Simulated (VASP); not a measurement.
TiN, 2 atoms in the cell. The structure is cubic, space group Fm-3m (No. 225). Conventional cell: a = 4.169 Å, b = 4.169 Å, c = 4.169 Å, α = 90.00°, β = 90.00°, γ = 90.00°. Ti (site symmetry m-3m) has 6 N at 2.08 Å within 2.8 Å. Within 2.8 Å of N (site symmetry m-3m) lie 6 Ti at 2.08 Å. 

* Program: VASP 6.6.1
* Task: single point
* Functional: PBEsol
* Potentials or basis: VASP PAW PBE potentials, release 64 (Ti_sv, N)
* Cutoff: 600 eV
* k mesh: 27 × 27 × 27
* Occupations: gaussian, width 0.1 eV
* Spin: no spin polarisation
* Dipole correction: no
* Further INCAR settings: ALGO = Normal; EDIFF = 1e-06; NBANDS = 16

Potentials or basis: VASP PAW PBE potentials, release 64 (Ti_sv, N).

Run with:

```sh
$ cat potpaw_PBE.64/Ti_sv/POTCAR potpaw_PBE.64/N/POTCAR > POTCAR
$ mpirun -np 1 vasp_std > vasp.out
```

Hardware: 1 thread of AMD EPYC 7R43 64-Core Processor (Zen 3), with other jobs on the host.

How long does it take, and how much memory?

Wall time 3.3 min on 1 thread of AMD EPYC 7R43 64-Core Processor (Zen 3), on a shared host, peak memory 0.27 GiB. Counts: scf iterations 15, k points 560.
